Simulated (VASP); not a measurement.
Write the native input for VASP 6.6.1 that does the following.

| Item | Value |
| --- | --- |
| Task | single point |
| Functional | PBE |
| Potentials or basis | VASP PAW PBE potentials, release 64 (Zr_sv, Cl) |
| Cutoff | 500 eV |
| k mesh | 4 × 4 × 4 |
| Occupations | gaussian, width 0.2 eV |
| Spin | no spin polarisation |
| Dipole correction | no |
| Further INCAR settings | ALGO = Normal; EDIFF = 1e-06; NBANDS = 40 |

The structure of Zr2Cl lies in POSCAR:

```
Zr2Cl
1.0
   -3.6942631977      3.6942631977      3.7882176326
    3.6942631977     -3.6942631977      3.7882176326
    3.6942631977      3.6942631977     -3.7882176326
Zr Cl
4 2
Direct
    0.0000000000      0.2765310762      0.2765310762
    0.0000000000      0.7234689238      0.7234689238
    0.2765310762      0.0000000000      0.2765310762
    0.7234689238      0.0000000000      0.7234689238
    0.7500000000      0.2500000000      0.5000000000
    0.2500000000      0.7500000000      0.5000000000
```

The cell was generated, and may not be a known phase.

One way to write it, as run:

INCAR

```
ALGO = Normal
EDIFF = 1E-6
ENCUT = 500
GGA = PE
GGA_COMPAT = False
ISIF = 2
ISMEAR = 0
LASPH = True
LCHARG = False
LREAL = False
LWAVE = False
NBANDS = 40
NELM = 120
PREC = Accurate
SIGMA = 0.2
```

KPOINTS

```
k-points
0
Gamma
  4 4 4
```

Potentials or basis: VASP PAW PBE potentials, release 64 (Zr_sv, Cl).

Launch:

```bash
$ cat potpaw_PBE.64/Zr_sv/POTCAR potpaw_PBE.64/Cl/POTCAR > POTCAR
$ mpirun -np 1 vasp_std > vasp.out
```

Results of the run:

- Pressure: 0.2 GPa
- Largest force: 0.008 eV/Å
- Band gap on the k mesh: zero (bands 31 and 32 overlap by 0.40 eV)

Wall time 3.1 min on 1 thread of Intel Xeon 8481C, on a shared host, peak memory 0.35 GiB.
